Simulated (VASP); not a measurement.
# H (I4/mmm) in VASP: settings compared

Aim: see how the results for H move with the level of theory and the settings. Levels: r2SCANh+D3(BJ), PBE. Tasks: single point.

All numbers are computed with VASP 6.6.1; they aren't measurements. Logs are shortened: lines on timing, memory, paths and dates and some standing lists are left out, and cuts for length are marked.

### Step 1. The cell of the first run

The structure is tetragonal, space group I4/mmm (No. 139). The conventional cell has a = 3.383 Å, b = 3.383 Å, c = 4.117 Å, α = 90.00°, β = 90.00°, γ = 90.00°. H (site symmetry 4mm) has 1 H at 0.74 Å within 1.0 Å.

### Step 2. Single point, r2SCANh+D3(BJ)

POSCAR

```
H
1.0
   -1.6915344700      1.6915344700      2.0584739900
    1.6915344700     -1.6915344700      2.0584739900
    1.6915344700      1.6915344700     -2.0584739900
H
2
Direct
    0.0901377100      0.0901377100      0.0000000000
    0.9098622900      0.9098622900      0.0000000000
```

INCAR.step1

```
SYSTEM = H
PREC = Accurate
ENCUT = 520
EDIFF = 1E-5
ISMEAR = 0
SIGMA = 0.01
LREAL = .FALSE.
LASPH = .TRUE.
NELM = 80
ALGO = Normal
ISIF = 2
LWAVE = .TRUE.
GGA = PE
NBANDS = 8
```

INCAR.step2

```
SYSTEM = H
PREC = Accurate
ENCUT = 520
EDIFF = 1E-6
ISMEAR = 0
SIGMA = 0.01
LREAL = .FALSE.
LASPH = .TRUE.
NELM = 80
ALGO = Normal
ISIF = 2
LWAVE = .FALSE.
LCHARG = .TRUE.
METAGGA = R2SCAN
LHFCALC = .TRUE.
AEXX = 0.1
LMIXTAU = .TRUE.
PRECFOCK = Normal
IVDW = 12
VDW_S6 = 1.0
VDW_S8 = 1.1236
VDW_A1 = 0.4709
VDW_A2 = 5.9157
LELF = .TRUE.
LVHAR = .TRUE.
ISTART = 1
NBANDS = 8
```

KPOINTS

```
regular mesh
0
G
  6 6 6
  0 0 0
```

Potentials or basis: VASP PAW PBE potentials, release 64 (H).

Run with:

```bash
> cat potpaw_PBE.64/H/POTCAR > POTCAR
> cp INCAR.step1 INCAR
> mpirun -np 1 vasp_std > vasp.out
> cp INCAR.step2 INCAR
> mpirun -np 1 vasp_std > vasp.out
```

OUTCAR:

```text
SYSTEM = H
   PREC = Accurate
   ENCUT = 520
   EDIFF = 1E-6
   ISMEAR = 0
   LREAL = .FALSE.
   LASPH = .TRUE.
   NELM = 80
   ISIF = 2
   METAGGA = R2SCAN
   LHFCALC = .TRUE.
   AEXX = 0.1
   PRECFOCK = Normal
   IVDW = 12
   ISTART = 1
 IVDW          = 12

 ion  position               nearest neighbor table
   1  0.090  0.090  0.000-   2 0.74
   2  0.910  0.910  0.000-   1 0.74

  LATTYP: Found a body centered tetragonal cell.
 ALAT       =     3.3830689400
 C/A-ratio  =     1.2169270130

  Lattice vectors:

 A1 = (  -1.6915344700,   1.6915344700,   2.0584739900)
 A2 = (   1.6915344700,  -1.6915344700,   2.0584739900)
 A3 = (   1.6915344700,   1.6915344700,  -2.0584739900)

Analysis of symmetry for initial positions (statically):
=====================================================================
 Subroutine PRICEL returns:
 Original cell was already a primitive cell.

 Routine SETGRP: Setting up the symmetry group for a
 body centered tetragonal supercell.

 Subroutine GETGRP returns: Found 16 space group operations
 (whereof 16 operations were pure point group operations)
 out of a pool of 16 trial point group operations.

The static configuration has the point symmetry D_4h.

Analysis of symmetry for dynamics (positions and initial velocities):
=====================================================================
 Subroutine PRICEL returns:
 Original cell was already a primitive cell.

 Routine SETGRP: Setting up the symmetry group for a
 body centered tetragonal supercell.

 Subroutine GETGRP returns: Found 16 space group operations
 (whereof 16 operations were pure point group operations)
 out of a pool of 16 trial point group operations.

The dynamic configuration has the point symmetry D_4h.

 Subroutine INISYM returns: Found 16 space group operations
 (whereof 16 operations are pure point group operations),
 and found     1 'primitive' translations

----------------------------------------------------------------------------------------

                                     Primitive cell

  volume of cell :      23.5596

  direct lattice vectors                    reciprocal lattice vectors
    -1.691534470  1.691534470  2.058473990     0.000000000  0.295589602  0.242898381
     1.691534470 -1.691534470  2.058473990     0.295589602  0.000000000  0.242898381
     1.691534470  1.691534470 -2.058473990     0.295589602  0.295589602  0.000000000

  length of vectors
     3.155929799  3.155929799  3.155929799     0.382587031  0.382587031  0.418026823

  position of ions in fractional coordinates (direct lattice)
     0.090137710  0.090137710  0.000000000
     0.909862290  0.909862290  0.000000000

  ion indices of the primitive-cell ions
   primitive index   ion index
                 1           1
                 2           2

----------------------------------------------------------------------------------------

 KPOINTS: regular mesh

Automatic generation of k-mesh.
 Grid dimensions read from file:
 generate k-points for:    6    6    6

 Generating k-lattice:

  Cartesian coordinates                     Fractional coordinates (reciprocal lattice)
     0.000000000  0.049264934  0.040483064     0.166666667  0.000000000  0.000000000
     0.049264934  0.000000000  0.040483064     0.000000000  0.166666667  0.000000000
     0.049264934  0.049264934  0.000000000     0.000000000  0.000000000  0.166666667

  Length of vectors
     0.063764505  0.063764505  0.069671137

  Shift w.r.t. Gamma in fractional coordinates (k-lattice)
     0.000000000  0.000000000  0.000000000

 Subroutine IBZKPT returns following result:
 ===========================================

 Found     30 irreducible k-points:

 Following reciprocal coordinates:
            Coordinates               Weight
  0.000000  0.000000  0.000000      1.000000
  0.166667 -0.000000  0.000000      8.000000
  0.333333 -0.000000  0.000000      8.000000
  0.500000 -0.000000  0.000000      4.000000
  0.166667  0.166667  0.000000      8.000000
  0.333333  0.166667  0.000000     16.000000
[... 16 lines left out ...]
 -0.333333 -0.333333  0.166667      8.000000
 -0.166667 -0.333333  0.166667      8.000000
 [... further k-points ...]
   k-points           NKPTS =     30   k-points in BZ     NKDIM =    216   number of bands    NBANDS=      8
   number of dos      NEDOS =    301   number of ions     NIONS =      2
   total plane-waves  NPLWV =  13824
   dimension x,y,z NGX =    24 NGY =   24 NGZ =   24
   dimension x,y,z NGXF=    48 NGYF=   48 NGZF=   48
   ions per type =               2
   NGX,Y,Z   is equivalent  to a cutoff of  12.64, 12.64, 12.64 a.u.
   NGXF,Y,Z  is equivalent  to a cutoff of  25.29, 25.29, 25.29 a.u.
 SYSTEM =  H
   PREC   = accura    normal or accurate (medium, high low for compatibility)
   ISTART =      1    job   : 0-new  1-cont  2-samecut
   ICHARG =      0    charge: 1-file 2-atom 10-const
   ISPIN  =      1    spin polarized calculation?
   LNONCOLLINEAR =      F non collinear calculations
   LSORBIT =      F    spin-orbit coupling
   LASPH  =      T    aspherical Exc in radial PAW
   ENCUT  =  520.0 eV  38.22 Ry    6.18 a.u.   5.87  5.87  5.87*2*pi/ulx,y,z
   NELM   =     80;   NELMIN=  2; NELMDL=  0     # of ELM steps
   EDIFF  = 0.1E-05   stopping-criterion for ELM
   LREAL  =      F    real-space projection
   EDIFFG = 0.1E-04   stopping-criterion for IOM
   NSW    =      0    number of steps for IOM
   IBRION =     -1    ionic relax: 0-MD 1-quasi-New 2-CG
   NFREE  =      0    steps in history (QN), initial steepest desc. (CG)
   ISIF   =      2    stress and relaxation
   ISYM   =      3    0-nonsym 1-usesym 2-fastsym
   POTIM  = 0.5000    time-step for ionic-motion
   TEBEG  =    0.0;   TEEND  =   0.0 temperature during run
   PSTRESS=    0.0 pullay stress
   NELECT =       2.0000    total number of electrons
   NUPDOWN=      -1.0000    fix difference up-down
   EMIN   =  10.00;   EMAX   =-10.00  energy-range for DOS
   EFERMI =   0.00;   METHOD = LEGACY
   ISMEAR =     0;   SIGMA  =   0.01  broadening in eV -4-tet -1-fermi 0-gaus
   EFERMI_NEDOS =   21; number of points for ismear=-14 and -15
   IALGO  =     38    algorithm
   IMIX   =      1    mixing-type and parameters
     AMIX     =   0.40;   BMIX     =  1.00
     AMIX_MAG =   1.60;   BMIX_MAG =  1.00
  volume/ion in A,a.u.               =      11.78        79.49
  Fermi-wavevector in a.u.,A,eV,Ry     =   0.719497  1.359653  7.043413  0.517676
  Thomas-Fermi vector in A             =   1.808708
   LORBIT       =      0    0 simple, 1 ext, 2 COOP (PROOUT), +10 PAW based schemes
   METAGGA = R2SCAN    functional components
   LHFCALC =     T    Hartree Fock is set to
   PRECFOCK=normal    Normal, Fast or Accurate (Low or Medium for compatibility)
   ENCUT4O =  -1.0   cutoff for four orbital integrals eV
   NKREDX  =     1    reduce k-point grid by
   NKREDY  =     1    reduce k-point grid by
   NKREDZ  =     1    reduce k-point grid by
   AEXX    =    0.1000 exact exchange contribution
   HFSCREEN=    0.0000 screening length (either q_TF or 0.3 A-1)
   HFSCREENC=   0.0000 screening length for correlation (either q_TF or 0.3 A-1)
   ENCUTFOCK=  -1.0 apply spherical cutoff to Coloumb kernel
   IVDW    =    12    specifies the selected vdW correction
   LEPSILON=     F    determine dielectric tensor
   LRPA    =     F    only Hartree local field effects (RPA)
 non-spin polarized calculation
 Gauss-broadening in eV      SIGMA  =   0.01
  energy-cutoff  :      520.00
  volume of cell :       23.56
 maximum number of plane-waves:       645
  NGX = 18; NGY = 18; NGZ = 18

 number of electron       2.0000000 magnetization

 Free energy of the ion-electron system (eV)
  ---------------------------------------------------
  ext. energy  EPLUGINS =         0.00000000
  ---------------------------------------------------
  free energy    TOTEN  =        -7.42226634 eV

  energy without entropy =       -7.42226634  energy(sigma->0) =       -7.42226634

 E-fermi :  -9.0404     XC(G=0):  -4.9391

 val. band max:       -9.2024404629   @ k =   0.5000   0.5000   0.5000
 cond. band min:       1.2671504594   @ k =   0.5000  -0.0000   0.0000
 fundamental gap:     10.4695909222
 Fermi energy:        -9.0403581804

 k-point     1 :       0.0000    0.0000    0.0000
  band No.  band energies     occupation
      1     -11.6664      2.00000
      2       6.2748      0.00000
      3       9.8053      0.00000
      4      16.3183      0.00000
      5      16.3183      0.00000
      6      18.9364      0.00000
      7      18.9365      0.00000
      8      20.1422      0.00000

 k-point     2 :       0.1667   -0.0000    0.0000
  band No.  band energies     occupation
      1     -11.3254      2.00000
      2       4.7904      0.00000
      3      10.3245      0.00000
      4      13.8262      0.00000
      5      14.8655      0.00000
      6      19.0485      0.00000
      7      19.2186      0.00000
      8      19.6230      0.00000

 k-point     3 :       0.3333   -0.0000    0.0000
  band No.  band energies     occupation
      1     -10.5290      2.00000
      2       2.4052      0.00000
      3      10.2388      0.00000
      4      11.7681      0.00000
      5      13.5335      0.00000
      6      17.0180      0.00000
      7      18.1717      0.00000
      8      21.0534      0.00000

 k-point     4 :       0.5000   -0.0000    0.0000
  band No.  band energies     occupation
      1     -10.0477      2.00000
      2       1.2672      0.00000
      3       9.7474      0.00000
      4      11.5019      0.00000
      5      13.0939      0.00000
      6      16.2513      0.00000
      7      18.4822      0.00000
      8      19.3718      0.00000

 k-point     5 :       0.1667    0.1667    0.0000
  band No.  band energies     occupation
      1     -10.7860      2.00000
      2       3.1755      0.00000
      3      10.0629      0.00000
      4      11.5453      0.00000
      5      14.6606      0.00000
      6      17.6011      0.00000
      7      19.1072      0.00000
      8      21.6369      0.00000

 k-point     6 :       0.3333    0.1667    0.0000
  band No.  band energies     occupation
      1     -10.0805      2.00000
      2       1.9054      0.00000
      3       7.6580      0.00000
      4      11.1164      0.00000
      5      14.0005      0.00000
      6      17.1048      0.00000
      7      19.6871      0.00000
      8      21.9187      0.00000

 k-point     7 :       0.5000    0.1667    0.0000
  band No.  band energies     occupation
      1     -10.0066      2.00000
      2       2.0106      0.00000
      3       7.3058      0.00000
      4      10.7838      0.00000
      5      13.2058      0.00000
      6      16.8659      0.00000
      7      20.0731      0.00000
      8      22.8135      0.00000
[... 133 lines left out ...]
 k-point    20 :       0.5000    0.5000    0.1667
  band No.  band energies     occupation
      1      -9.6684      2.00000
      2       3.8553      0.00000
      3       5.0759      0.00000
      4       7.1822      0.00000
      5      15.0683      0.00000
      6      15.7858      0.00000
      7      18.4011      0.00000
      8      22.0014      0.00000

 k-point    21 :      -0.3333    0.5000    0.1667
  band No.  band energies     occupation
      1      -9.6540      2.00000
      2       2.9271      0.00000
      3       5.4241      0.00000
      4       8.7090      0.00000
      5      14.3874      0.00000
      6      15.8405      0.00000
      7      19.9958      0.00000
      8      21.5560      0.00000

 k-point    22 :      -0.1667    0.5000    0.1667
  band No.  band energies     occupation
      1      -9.8559      2.00000
      2       1.7167      0.00000
      3       7.7235      0.00000
      4      11.1757      0.00000
      5      12.7554      0.00000
      6      15.9718      0.00000
      7      19.4209      0.00000
      8      20.2570      0.00000

 k-point    23 :      -0.3333   -0.3333    0.1667
  band No.  band energies     occupation
      1      -9.8088      2.00000
      2       2.1441      0.00000
      3       7.0597      0.00000
      4      10.2405      0.00000
      5      13.7701      0.00000
      6      16.3491      0.00000
      7      16.3752      0.00000
      8      23.3269      0.00000

 k-point    24 :      -0.1667   -0.3333    0.1667
  band No.  band energies     occupation
      1     -10.3944      2.00000
      2       2.4309      0.00000
      3       9.7436      0.00000
      4      11.3532      0.00000
      5      13.9759      0.00000
      6      16.0357      0.00000
      7      17.5689      0.00000
      8      20.8841      0.00000

 [... further k-points ...]

------------------------ aborting loop because EDIFF is reached ----------------------------------------

 Edisp (eV)   -0.01934

 E8    (eV) :    -0.0032

  FORCE on cell =-STRESS in cart. coord.  units (eV):
  Direction    XX          YY          ZZ          XY          YZ          ZX
  --------------------------------------------------------------------------------------
  -------------------------------------------------------------------------------------
  Total      -0.02121    -0.02121    -0.04250     0.00000     0.00000     0.00000
  in kB      -1.44239    -1.44239    -2.89004     0.00000     0.00000     0.00000
  external pressure =       -1.92 kB  Pullay stress =        0.00 kB

 VOLUME and BASIS-vectors are now :
 -----------------------------------------------------------------------------
  energy-cutoff  :      520.00
  volume of cell :       23.56
      direct lattice vectors                 reciprocal lattice vectors
    -1.691534470  1.691534470  2.058473990     0.000000000  0.295589602  0.242898381
     1.691534470 -1.691534470  2.058473990     0.295589602  0.000000000  0.242898381
     1.691534470  1.691534470 -2.058473990     0.295589602  0.295589602  0.000000000

 POSITION                                       TOTAL-FORCE (eV/Angst)
 -----------------------------------------------------------------------------------
      0.00000      0.00000      0.37109        -0.000000     -0.000000     -0.029678
      0.00000      0.00000      3.74586         0.000000      0.000000      0.029678
 -----------------------------------------------------------------------------------
    total drift:                               -0.000000      0.000000      0.000000

  FREE ENERGIE OF THE ION-ELECTRON SYSTEM (eV)
  ---------------------------------------------------
  free  energy   TOTEN  =        -7.4416061049 eV

  energy  without entropy=       -7.4416061049  energy(sigma->0) =       -7.44160610
```

Run time: 99 s. Hardware: 1 thread of Intel Xeon Platinum 8259CL at 2.50GHz (Skylake/Cascade Lake), shared host; peak memory 0.15 GiB.

Results:

| Property | Result |
| --- | --- |
| Free energy | -7.4416 eV |
| Pressure | -0.2 GPa |
| Largest force | 0.030 eV/Å |
| Band gap on the k mesh | 10.47 eV (least direct gap 11.31 eV) |
| Dispersion energy per atom | -0.010 eV |

Forces in eV/Å, atoms in the order of the input:
```
H    0.000  0.000 -0.030
H    0.000  0.000  0.030
```

Stress tensor (GPa, compression positive):
```
-0.14  0.00  0.00
 0.00 -0.14  0.00
 0.00  0.00 -0.29
```

Levels at points of the mesh, in eV from the valence-band top:
```csv
k point,band 1,band 2,band 3,band 4,band 5,band 6
"(0.00, 0.00, 0.00)",-2.46,15.48,19.01,25.52,25.52,28.14
"(0.50, 0.00, 0.00)",-0.85,10.47,18.95,20.70,22.30,25.45
"(0.50, 0.50, 0.00)",-0.63,12.32,15.87,18.06,20.84,22.06
"(0.50, 0.50, 0.50)",0.00,11.79,17.27,18.00,18.00,20.34
```

Caveat: the PAW data sets were made with another functional, which shifts forces and pressure a little.

### Step 3. Single point, PBE (11.07 Å³/atom)

This run uses another cell than the first one, of 11.07 Å³/atom.

INCAR

```
ALGO = Normal ; EDIFF = 1E-7
ENCUT = 520 ; GGA = PE
ISIF = 2 ; ISMEAR = -1
LASPH = True ; LCHARG = False
LREAL = False ; LWAVE = False
NBANDS = 8 ; NELM = 60
PREC = Accurate ; SIGMA = 0.05
```

KPOINTS

```
k-points
0
Gamma
  11 11 11
```

POSCAR

```
H
1.0
   -1.6570036692      1.6570036692      2.0164525258
    1.6570036692     -1.6570036692      2.0164525258
    1.6570036692      1.6570036692     -2.0164525258
H
2
Direct
    0.0901377100      0.0901377100      0.0000000000
    0.9098622900      0.9098622900      0.0000000000
```

Potentials or basis: VASP PAW PBE potentials, release 64 (H).

Run with:

```bash
> cat potpaw_PBE.64/H/POTCAR > POTCAR
> mpirun -np 1 vasp_std > vasp.out
```

Wall time 14 s (1 thread of Intel Xeon 6975P-C (Granite Rapids), shared host); peak memory 0.13 GiB.

Results (log left out):

```yaml
Free_energy: -6.7689 eV
Pressure: 1.8 GPa
Largest_force: 0.831 eV/Å
Band_gap_on_the_k_mesh: 9.11 eV (least direct gap 9.97 eV)
```

Forces in eV/Å, atoms in the order of the input:
```
H    0.000  0.000  0.831
H    0.000  0.000 -0.831
```

Stress tensor (GPa, compression positive):
```
0.31 0.00 0.00
0.00 0.31 0.00
0.00 0.00 4.68
```

Levels at points of the mesh, in eV from the valence-band top:
| k point | band 1 | band 2 | band 3 | band 4 | band 5 |
| --- | --- | --- | --- | --- | --- |
| (0.00, 0.00, 0.00) | -2.55 | 14.01 | 17.72 | 24.24 | 24.24 |

Caveat: this functional lacks dispersion, which holds the molecules together, so the pressure and a relaxed volume are unreliable.

(Part 1 of 2 ends here.)
